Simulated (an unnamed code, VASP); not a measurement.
NbC: VASP beside the unnamed code

```
Nb C
1.0
     0.00000    2.26396    2.26396
     2.26396    0.00000    2.26396
     2.26396    2.26396    0.00000
Nb C
1 1
Direct
  0.00000 0.00000 0.00000
  0.50000 0.50000 0.50000
```

Change from the starting cell: volume scaled by 1.04.

Alike in both runs: task single point; functional PBE; k mesh 10 × 10 × 10; occupations fermi-dirac, width 0.05 eV; no spin polarisation.

|  | VASP | unnamed code |
| --- | --- | --- |
| version | VASP 6.6.1 | unnamed code |
| potentials or method | VASP PAW PBE potentials, release 64 (Nb_sv, C), cutoff 600 eV | all-electron LAPW, scalar-relativistic |

|  | VASP | unnamed code | unnamed code less VASP |
| --- | --- | --- | --- |
| gap on the k mesh at the Fermi level (eV) | none | none | - |
| pressure (GPa) | -8.7 | -8.2 | +0.50 |

A gap of «none» marks a metal or a gap that the smearing closes. The unnamed code ran all-electron here, and VASP with PAW potentials.

Cost of the runs:

|  | VASP | unnamed code |
| --- | --- | --- |
| wall time | not given | 11 s |
| run on | 1 core | 1 thread |
| processor | AMD EPYC 7R43 (Zen 3) | Arm Neoverse V1 |
| launch command | `mpirun -np 1 vasp_std > vasp.out` | `dft run input.yaml --threads 1 --pin off --max-ram 3072MiB --backend cpu --events-out ev --progress --plain --runs-dir out` |

Each time is that of a single run on a shared host, so it is rough. A time includes anything else that the run computed. The unnamed code was a development build.
